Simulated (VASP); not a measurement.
Set up this calculation in VASP 6.6.1, as the native input.

```yaml
Task: single point
Functional: PBE
Potentials_or_basis: VASP PAW PBE potentials, release 64 (Mg, H)
Cutoff: 520 eV
k_mesh: 3 × 3 × 5
Occupations: fermi-dirac, width 0.1 eV
Spin: no spin polarisation
Dipole_correction: no
Further_INCAR_settings: ALGO = Normal; EDIFF = 1e-06; NBANDS = 13
```

The structure of MgH2 lies in POSCAR:

```
MgH2
1.0
    4.4903960000     -0.0201910000     -0.0183230000
   -0.0201910000      4.6959080000     -0.0108500000
   -0.0121320000     -0.0071840000      3.0199820000
Mg H
2 4
Direct
    0.0256125299      0.9846722306      0.9755097852
    0.4901968687      0.4677655917      0.4981374505
    0.2479915271      0.3167666740     -0.0122547528
    0.1931096059      0.8344321088      0.4665004413
    0.6576966353      0.6858403110      0.9545448757
    0.8105619622      0.1983301116      0.4445853679
```

The input as run:

INCAR

```
SYSTEM = MgH2
PREC     = Accurate       ! precision mode
ENCUT    = 520            ! plane-wave cutoff, eV
EDIFF    = 1E-6           ! SCF threshold, eV
ISMEAR   = -1             ! smearing method
SIGMA    = 0.1            ! smearing width, eV
LREAL    = .FALSE.        ! projectors in reciprocal space
LASPH    = .TRUE.         ! aspherical terms in the spheres
NELM     = 120            ! most SCF steps
ALGO     = Normal         ! electronic algorithm
ISIF     = 2              ! what is computed and relaxed
LWAVE    = .FALSE.        ! write WAVECAR
LCHARG   = .FALSE.        ! write CHGCAR
GGA      = PE             ! functional
NBANDS   = 13             ! bands
GGA_COMPAT= .FALSE.
```

KPOINTS

```
regular mesh
0
G
  3 3 5
  0 0 0
```

Potentials or basis: VASP PAW PBE potentials, release 64 (Mg, H).

The run is started by

```console
$ cat potpaw_PBE.64/Mg/POTCAR potpaw_PBE.64/H/POTCAR > POTCAR
$ mpirun -np 1 vasp_std > vasp.out
```

It gave:

```
Pressure               : -0.7 GPa
Largest force          : 1.032 eV/Å
Band gap on the k mesh : 3.89 eV (least direct gap 4.46 eV)
```

Caveat: the k points lie up to 0.47 Å⁻¹ apart; forces of over 1 eV/Å act on the atoms, so gaps and moduli don't describe the material at rest.

Wall time 15 s on 1 thread of Intel Xeon 8481C, with other jobs on the host, peak memory 0.18 GiB.
